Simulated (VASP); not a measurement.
# InSi15C15 (a cell with a defect) in VASP: notebook

Runs on InSi15C15 (a cell with a defect). Level: PBE. Tasks: single point.

Everything below comes from runs of VASP 6.6.1. Logs are shortened: lines on timing, memory, paths and dates and some standing lists are left out, and cuts for length are marked.

**1. The cell of the first run**

The cell holds a defect, 31 atoms: a = 6.188 Å, b = 6.188 Å, c = 10.129 Å, α = 90.00°, β = 90.00°, γ = 120.00°.

**2. Single point, PBE, collinear spin**

Input file INCAR:

```
ALGO = Normal ; EDIFF = 1E-6
ENCUT = 520 ; GGA = PE
GGA_COMPAT = False ; ISIF = 2
ISMEAR = -1 ; ISPIN = 2
LASPH = True ; LCHARG = False
LORBIT = 11 ; LREAL = Auto
LWAVE = False ; MAGMOM = 0 0 0 0 0.02 0 0 0 0 0 0 0 0.02 0.03 0 0.03 0 0 0.01 0.02 0.01 0.04 0.01 0 0 0.02 0 0.01 0.01 0.14 0.01
NBANDS = 92 ; NELM = 200
NUPDOWN = 1.0 ; PREC = Accurate
SIGMA = 0.01
```

Input file KPOINTS:

```
k-points
0
Gamma
  1 1 1
```

Input file POSCAR:

```
InSi15C15
1.0
    6.1879230300      0.0000000600      0.0000000000
   -3.0939615600      5.3588985100      0.0000000000
    0.0000000000      0.0000000000     10.1287833600
Si In C
15 1 15
Direct
    0.3331395419      0.1700392307      0.9423509874
    0.0060426949      0.0110882861      0.7221901921
   -0.0063475388     -0.0136608296      0.1799897318
    0.3313941493      0.6617789035      0.9392306718
    0.1797519667      0.8173131066      0.4300114678
    0.0033062332      0.5110408407      0.6938670470
   -0.0053601388      0.4944434001      0.1823512197
    0.8378991996      0.1700414643      0.9423322289
    0.6711550847      0.3413264790      0.4382026787
    0.5008058666      0.0006131801      0.6914243055
    0.5002812396     -0.0003972887      0.1898422477
    0.8343591795      0.6677543796      0.9464693497
    0.6385618563      0.8173089962      0.4300207483
    0.5087144502      0.5110279593      0.6938739580
    0.5006792220      0.4944002886      0.1823507261
    0.1394542163      0.2779265158      0.4412801460
    0.3406664369      0.1732486588      0.7509282931
    0.1614142024      0.3219486219      0.2193664255
   -0.0006166260     -0.0022258305     -0.0048553709
    0.3354575800      0.6699287126      0.7499758589
    0.1658607273      0.8263190620      0.2464711616
   -0.0112799295      0.5189307085      0.5096807599
   -0.0002069975      0.5006138846     -0.0045973932
    0.8335973822      0.1732637683      0.7509218758
    0.6661490736      0.3313790990      0.2515440314
    0.5019399701      0.0028875281      0.4999543203
    0.5010924569      0.0011569486      0.0012340080
    0.8405737511      0.6801793209      0.7547721901
    0.6613934920      0.8262891996      0.2464768878
    0.5311798312      0.5189120419      0.5096882633
    0.5017908284      0.5005980175     -0.0045888038
```

Potentials or basis: VASP PAW PBE potentials, release 64 (Si, In_d, C).

Command:

```sh
cat potpaw_PBE.64/Si/POTCAR potpaw_PBE.64/In_d/POTCAR potpaw_PBE.64/C/POTCAR > POTCAR
mpirun -np 1 vasp_gam > vasp.out
```

OUTCAR:

```text
EDIFF = 1E-6
   ENCUT = 520
   GGA = PE
   ISIF = 2
   ISMEAR = -1
   ISPIN = 2
   LASPH = True
   LORBIT = 11
   LREAL = Auto
   NELM = 200
   NUPDOWN = 1.0
   PREC = Accurate

 ion  position               nearest neighbor table
   1  0.333  0.170  0.942-  31 1.85  19 1.87  27 1.90  17 1.94   2 2.84  15 2.99   3 3.02   4 3.05
                             8 3.06  12 3.09  11 3.09  12 3.10  14 3.11  10 3.12   8 3.12   4 3.14
   2  0.006  0.011  0.722-  28 1.80  24 1.82  17 1.82   8 2.84   1 2.84  12 2.92   6 3.10  14 3.10
                            10 3.11  10 3.11  14 3.12   6 3.12  16 3.18
   3  0.994  0.986  0.180-  18 1.84  19 1.87  21 1.90  29 1.90  12 2.92   1 3.02   8 3.02   7 3.05
                            15 3.05  16 3.07  11 3.10  11 3.10  15 3.14   7 3.14
   4  0.331  0.662  0.939-  31 1.87  23 1.87  20 1.92  27 1.92  14 3.05   6 3.05   1 3.05   8 3.05
                            15 3.05   7 3.05  12 3.09  12 3.10  10 3.10  11 3.12   8 3.14   1 3.14
   5  0.180  0.817  0.430-  22 1.81  21 1.86  26 1.87  13 2.84  11 2.98  16 2.98   7 3.05   9 3.05
                             6 3.14   9 3.15  16 3.22
   6  0.003  0.511  0.694-  20 1.87  22 1.87  28 1.88  24 1.90   4 3.05  10 3.05  14 3.06  12 3.10
                             2 3.10   8 3.11   2 3.12  14 3.13  10 3.13   5 3.14   9 3.14  16 3.25
   7  0.995  0.494  0.182-  18 1.86  21 1.89  23 1.89  25 1.89  12 2.98   8 2.99   3 3.05   5 3.05
                             4 3.05  15 3.06  11 3.06   9 3.12  11 3.13  15 3.13   3 3.14  16 3.27
   8  0.838  0.170  0.942-  23 1.85  19 1.87  27 1.90  24 1.94   2 2.84   7 2.99   3 3.02   4 3.05
                             1 3.06  12 3.09  11 3.09  12 3.10   6 3.11  10 3.12   1 3.12   4 3.14
   9  0.671  0.341  0.438-  22 1.85  30 1.85  25 1.89  26 1.92  13 3.05   5 3.05  11 3.11  16 3.11
                            16 3.11   7 3.12  15 3.12   6 3.14  14 3.14   5 3.15  13 3.15  10 3.15
  10  0.501  0.001  0.691-  20 1.87  17 1.88  24 1.88  26 1.94   6 3.05  14 3.05   4 3.10   2 3.11
                             2 3.11   8 3.12   1 3.12  14 3.13   6 3.13   9 3.15
  11  0.500  1.000  0.190-  21 1.88  29 1.88  25 1.88  27 1.91   5 2.98  13 2.98  15 3.06   7 3.06
                             1 3.09   8 3.09   3 3.10   3 3.10   9 3.11   4 3.12   7 3.13  15 3.13
  12  0.834  0.668  0.946-  19 1.84  31 1.85  23 1.85  28 1.94   3 2.92   2 2.92   7 2.98  15 2.98
                             1 3.09   8 3.09   4 3.09   4 3.10  14 3.10   6 3.10   8 3.10   1 3.10
  13  0.639  0.817  0.430-  30 1.81  29 1.86  26 1.87   5 2.84  11 2.98  16 2.98  15 3.05   9 3.05
                            14 3.14   9 3.15  16 3.22
  14  0.509  0.511  0.694-  20 1.87  30 1.87  28 1.88  17 1.90   4 3.05  10 3.05   6 3.06  12 3.10
                             2 3.10   1 3.11   2 3.12   6 3.13  10 3.13  13 3.14   9 3.14  16 3.25
  15  0.501  0.494  0.182-  18 1.86  29 1.89  31 1.89  25 1.89  12 2.98   1 2.99   3 3.05  13 3.05
                             4 3.05   7 3.06  11 3.06   9 3.12  11 3.13   7 3.13   3 3.14  16 3.27
  16  0.139  0.278  0.441-  30 2.23  22 2.23  18 2.26  13 2.98   5 2.98   3 3.07   9 3.11   9 3.11
                             2 3.18   5 3.22  13 3.22   6 3.25  14 3.25  15 3.27   7 3.27
  17  0.341  0.173  0.751-   2 1.82  10 1.88  14 1.90   1 1.94
  18  0.161  0.322  0.219-   3 1.84  15 1.86   7 1.86  16 2.26
[... 256 lines left out ...]
  band No.  band energies     occupation
      1      -7.2195      1.00000
      2      -6.1255      1.00000
      3      -6.0950      1.00000
      4      -5.9618      1.00000
      5      -5.6680      1.00000
      6      -5.6186      1.00000
[... 70 lines left out ...]
     77      12.2892      0.00000
     78      12.7357      0.00000
 Fermi energy:         8.4304323994

 spin component 2

 k-point     1 :       0.0000    0.0000    0.0000
  band No.  band energies     occupation
      1      -7.1668      1.00000
      2      -6.1042      1.00000
      3      -6.0540      1.00000
      4      -5.9618      1.00000
      5      -5.6660      1.00000
      6      -5.6154      1.00000
[... 70 lines left out ...]
     77      12.3314      0.00000
     78      12.8537      0.00000
 [bands above 78 left out]

------------------------ aborting loop because EDIFF is reached ----------------------------------------

  FORCE on cell =-STRESS in cart. coord.  units (eV):
  Direction    XX          YY          ZZ          XY          YZ          ZX
  --------------------------------------------------------------------------------------
  -------------------------------------------------------------------------------------
  Total       26.8029132     13.4415296      3.0335339     -0.0111787      5.6592172     -0.0024748
  in kB      127.8541598     64.1182344     14.4704391     -0.0533244     26.9953664     -0.0118051
  external PRESSURE =      68.8142778 kB  Pullay stress =       0.0000000 kB

 VOLUME and BASIS-vectors are now :
 -----------------------------------------------------------------------------
  energy-cutoff  :      520.00
  volume of cell :      335.88
      direct lattice vectors                 reciprocal lattice vectors
     6.187923030  0.000000060  0.000000000     0.161605112  0.093302757  0.000000000
    -3.093961560  5.358898510  0.000000000    -0.000000002  0.186605511  0.000000000
     0.000000000  0.000000000 10.128783360     0.000000000  0.000000000  0.098728541

 POSITION                                       TOTAL-FORCE (eV/Angst)
 -----------------------------------------------------------------------------------
      1.53535      0.91122      9.54487        -0.006580     -0.001533      0.003239
      0.00308      0.05942      7.31491         0.001016      0.000275      0.007188
      3.09695      5.28569      1.82308         0.000533      0.000360     -0.002540
      0.00312      3.54641      9.51326        -0.002123     -0.007614      0.006791
     -1.41644      4.37990      4.35549         0.015443     -0.006570     -0.005273
     -1.56068      2.73862      7.02803        -0.001378     -0.001302      0.006041
[... 23 lines left out ...]
      1.68141      2.78080      5.16252         0.013454      0.001733      0.007147
      1.55621      2.68265     10.08230        -0.004419      0.002350      0.004233
 -----------------------------------------------------------------------------------
    total drift:                               -0.009717      0.016310      0.033480

  FREE ENERGIE OF THE ION-ELECTRON SYSTEM (eV)
  ---------------------------------------------------
  free  energy   TOTEN  =      -208.3879120489 eV

  energy  without entropy=     -208.3879120489  energy(sigma->0) =     -208.38791205

 total charge

# of ion       s       p       d       tot
------------------------------------------
    1        0.662   0.986   0.000   1.648
    2        0.687   0.982   0.000   1.669
    3        0.662   0.978   0.000   1.640
    4        0.661   0.982   0.000   1.644
    5        0.715   0.963   0.000   1.678
    6        0.669   0.983   0.000   1.652
[... 23 lines left out ...]
   30        0.813   1.732   0.000   2.545
   31        0.799   1.802   0.000   2.601
--------------------------------------------------
tot         22.985  42.153   9.892  75.030

 magnetization (x)

# of ion       s       p       d       tot
------------------------------------------
    1        0.001   0.014   0.000   0.015
    2        0.000  -0.001   0.000  -0.000
    3        0.000   0.010   0.000   0.010
    4        0.000   0.014   0.000   0.014
    5       -0.000  -0.000   0.000  -0.000
    6        0.004  -0.000   0.000   0.003
[... 23 lines left out ...]
   30        0.000  -0.001   0.000  -0.000
   31        0.006  -0.007   0.000  -0.001
--------------------------------------------------
tot          0.135   0.075  -0.000   0.210
```

OSZICAR:

```text
N       E                     dE             d eps       ncg     rms          rms(c)
DAV:   1     0.130359953408E+04    0.13036E+04   -0.63956E+04   368   0.149E+03
DAV:   2     0.798288798169E+01   -0.12956E+04   -0.11778E+04   456   0.358E+02
DAV:   3    -0.223978330008E+03   -0.23196E+03   -0.21331E+03   468   0.137E+02
DAV:   4    -0.242998922545E+03   -0.19021E+02   -0.18787E+02   488   0.418E+01
DAV:   5    -0.243604573709E+03   -0.60565E+00   -0.60288E+00   528   0.787E+00    0.367E+01
DAV:   6    -0.209109447925E+03    0.34495E+02   -0.10580E+02   560   0.357E+01    0.185E+01
DAV:   7    -0.208504720225E+03    0.60473E+00   -0.13660E+01   520   0.109E+01    0.775E+00
DAV:   8    -0.208401255745E+03    0.10346E+00   -0.76244E-01   456   0.297E+00    0.494E+00
DAV:   9    -0.208383084230E+03    0.18172E-01   -0.15328E-01   440   0.141E+00    0.159E+00
DAV:  10    -0.208387015030E+03   -0.39308E-02   -0.18032E-02   472   0.476E-01    0.655E-01
DAV:  11    -0.208387144553E+03   -0.12952E-03   -0.44776E-03   528   0.220E-01    0.490E-01
DAV:  12    -0.208387886745E+03   -0.74219E-03   -0.16488E-03   424   0.137E-01    0.107E-01
DAV:  13    -0.208387896326E+03   -0.95807E-05   -0.29361E-04   496   0.619E-02    0.393E-02
DAV:  14    -0.208387907298E+03   -0.10972E-04   -0.81468E-05   456   0.277E-02    0.211E-02
DAV:  15    -0.208387910275E+03   -0.29772E-05   -0.11868E-05   420   0.120E-02    0.126E-02
DAV:  16    -0.208387911696E+03   -0.14207E-05   -0.25143E-06   336   0.574E-03    0.414E-03
DAV:  17    -0.208387912049E+03   -0.35281E-06   -0.41616E-07   200   0.294E-03
   1 F= -.20838791E+03 E0= -.20838791E+03  d E =-.406535E-12  mag=     1.0000
```

stdout:

```text
POSCAR found type information on POSCAR SiInC
 POSCAR found :  3 types and      31 ions
 scaLAPACK will be used
 LDA part: xc-table for (Slater+PW92), standard interpolation
 POSCAR, INCAR and KPOINTS ok, starting setup
 FFT: planning ... GRIDC
 FFT: planning ... GRID_SOFT
 FFT: planning ... GRID
 WAVECAR not read
 entering main loop
```

Wall time 3.5 min (1 thread of Intel Xeon 8481C, shared host); peak memory 0.56 GiB.

Results:

- Free energy: -208.3879 eV
- Pressure: 6.9 GPa
- Largest force: 0.020 eV/Å
- Net moment: 1.00 μB per cell
- Site moments: Si +0.01, -0.00, +0.00, +0.03, +0.02 (each value once); In +0.00; C +0.00, +0.03, -0.01, -0.00, +0.01, +0.04 (each value once) μB
- Valence electrons inside the program's atomic spheres: Si 1.65, 1.67, 1.64, 1.68 (each value once); In 11.59; C 2.58, 2.56, 2.62, 2.59, 2.57, 2.54, 2.60, 2.53, 2.55 (each value once)

Forces in eV/Å, atoms in the order of the input:
```
Si  -0.007 -0.002  0.003
Si   0.001  0.000  0.007
Si   0.001  0.000 -0.003
Si  -0.002 -0.008  0.007
Si   0.015 -0.007 -0.005
Si  -0.001 -0.001  0.006
Si   0.001  0.006  0.003
Si   0.007 -0.001  0.004
Si   0.000 -0.008  0.004
Si   0.002  0.000  0.008
Si   0.000  0.000  0.010
Si   0.002  0.004  0.004
Si  -0.016 -0.007 -0.007
Si   0.001 -0.001  0.005
Si   0.002  0.008  0.005
In  -0.001  0.007 -0.007
C    0.002 -0.001 -0.006
C    0.001  0.002 -0.016
C   -0.003 -0.002  0.012
C    0.000 -0.007 -0.006
C   -0.009  0.005 -0.012
C   -0.010  0.002  0.007
C    0.001  0.002  0.009
C   -0.002 -0.004 -0.005
C   -0.001  0.011 -0.012
C   -0.002  0.010 -0.004
C   -0.004 -0.010 -0.009
C    0.001 -0.011  0.000
C    0.013  0.006 -0.014
C    0.013  0.002  0.007
C   -0.004  0.002  0.004
```

Caveat: the k points lie up to 1.17 Å⁻¹ apart, too coarse for converged energies, forces and pressures; the total moment is fixed, so each spin has its own Fermi level and the state may be an excited one.

**3. Single point, PBE, collinear spin**

Input file INCAR:

```
ALGO = Normal
EDIFF = 1E-6
ENCUT = 520
GGA = PE
GGA_COMPAT = False
ISIF = 2
ISMEAR = -1
ISPIN = 2
LASPH = True
LCHARG = False
LORBIT = 11
LREAL = Auto
LWAVE = False
MAGMOM = 0 0.02 0 0 0.02 0 0 0 0.02 0 0 0 0.02 0.02 0 0.01 -0.01 -0.01 0.02 0 0.01 0 0 0 0.01 0 0 0.05 0.01 0.11 0.02
NBANDS = 92
NELECT = 131.0
NELM = 200
NUPDOWN = 1.0
PREC = Accurate
SIGMA = 0.01
```

KPOINTS is that of step 2.

Input file POSCAR:

```
InSi15C15
1.0
    6.1879230300      0.0000000600      0.0000000000
   -3.0939615600      5.3588985100      0.0000000000
    0.0000000000      0.0000000000     10.1287833600
Si In C
15 1 15
Direct
    0.3382821325      0.1683226465      0.9406983703
    0.0122355328      0.0225615393      0.7171031053
    0.0013754342     -0.0006366980      0.1833164887
    0.3326290368      0.6635783405      0.9364488965
    0.1705386066      0.8180246335      0.4261955110
   -0.0025401665      0.5168728228      0.6980618253
   -0.0005542873      0.4925152053      0.1822585136
    0.8318883279      0.1677380059      0.9408139814
    0.6545646940      0.3042888306      0.4204435862
    0.5019711165      0.0028205367      0.6887776895
    0.4964432362     -0.0096208259      0.1828165273
    0.8381060781      0.6731728438      0.9460727572
    0.6567632012      0.8244921885      0.4268037775
    0.5227466224      0.5191266383      0.6985093617
    0.4964100222      0.4935523532      0.1822943521
    0.1510280192      0.2873153854      0.4496326793
    0.3472548213      0.1798477761      0.7475858384
    0.1668165755      0.3300665214      0.2273765682
    0.0036855119      0.0047252247     -0.0006499300
    0.3348115908      0.6685407408      0.7407743589
    0.1633463471      0.8250831737      0.2440136107
   -0.0920280691      0.5669599825      0.5223814956
   -0.0004609969      0.4997581117     -0.0039517086
    0.8333996262      0.1781666416      0.7479501467
    0.6630097795      0.3238613228      0.2404788328
    0.4938230469     -0.0149090395      0.4964664384
    0.4984071670     -0.0049004529     -0.0041400826
    0.8496399139      0.6955123226      0.7656756714
    0.6660573791      0.8268628248      0.2443051561
    0.6662637497      0.5747436631      0.5237646824
    0.5030682445      0.5006379510     -0.0041742427
```

Potentials or basis: VASP PAW PBE potentials, release 64 (Si, In_d, C).

Command:

```sh
cat potpaw_PBE.64/Si/POTCAR potpaw_PBE.64/In_d/POTCAR potpaw_PBE.64/C/POTCAR > POTCAR
mpirun -np 1 vasp_gam > vasp.out
```

Wall time 4.3 min (1 thread of Intel Xeon 8481C, shared host); peak memory 0.55 GiB.

Results (log left out):

| Quantity | Value |
| --- | --- |
| Free energy | -225.6847 eV |
| Largest force | 0.390 eV/Å |
| Net moment | 1.00 μB per cell |
| Site moments | Si +0.00, -0.00, +0.04, +0.03 (each value once); In +0.20; C +0.01, +0.06, +0.00, +0.05 (each value once) μB |
| Valence electrons inside the program's atomic spheres | Si 1.63, 1.64, 1.62, 1.65, 1.69 (each value once); In 11.41; C 2.56, 2.58, 2.55, 2.50, 2.51, 2.57, 2.62, 2.48 (each value once) |

Forces on the atoms (eV/Å):
```
Si   0.010  0.016  0.028
Si   0.026  0.110  0.085
Si   0.015 -0.005  0.007
Si   0.007  0.013 -0.008
Si  -0.033  0.008  0.030
Si  -0.008  0.042 -0.021
Si   0.004  0.004  0.009
Si  -0.001  0.009  0.019
Si  -0.024 -0.024  0.015
Si   0.016  0.018  0.005
Si   0.002 -0.011  0.019
Si  -0.006  0.042 -0.030
Si   0.016 -0.041  0.029
Si   0.023  0.019 -0.023
Si   0.020  0.004  0.007
In  -0.071 -0.046  0.016
C    0.038  0.044  0.031
C    0.009  0.014 -0.005
C   -0.003  0.008  0.006
C    0.013  0.008 -0.027
C   -0.001 -0.014 -0.010
C    0.043 -0.045 -0.007
C   -0.013  0.024 -0.004
C   -0.005  0.037  0.009
C    0.002  0.007 -0.021
C    0.022 -0.025  0.011
C    0.004  0.005  0.015
C    0.009  0.094 -0.067
C    0.016 -0.005  0.008
C   -0.146 -0.338 -0.128
C    0.016  0.025  0.003
```

Caveat: the k points lie up to 1.17 Å⁻¹ apart, too coarse for converged energies, forces and pressures; the cell carries a net charge on a neutralising background, which shifts energy and pressure; the cell is charged against a uniform background, so pressure and absolute levels hang on convention; the total moment is fixed, so each spin has its own Fermi level and the state may be an excited one.
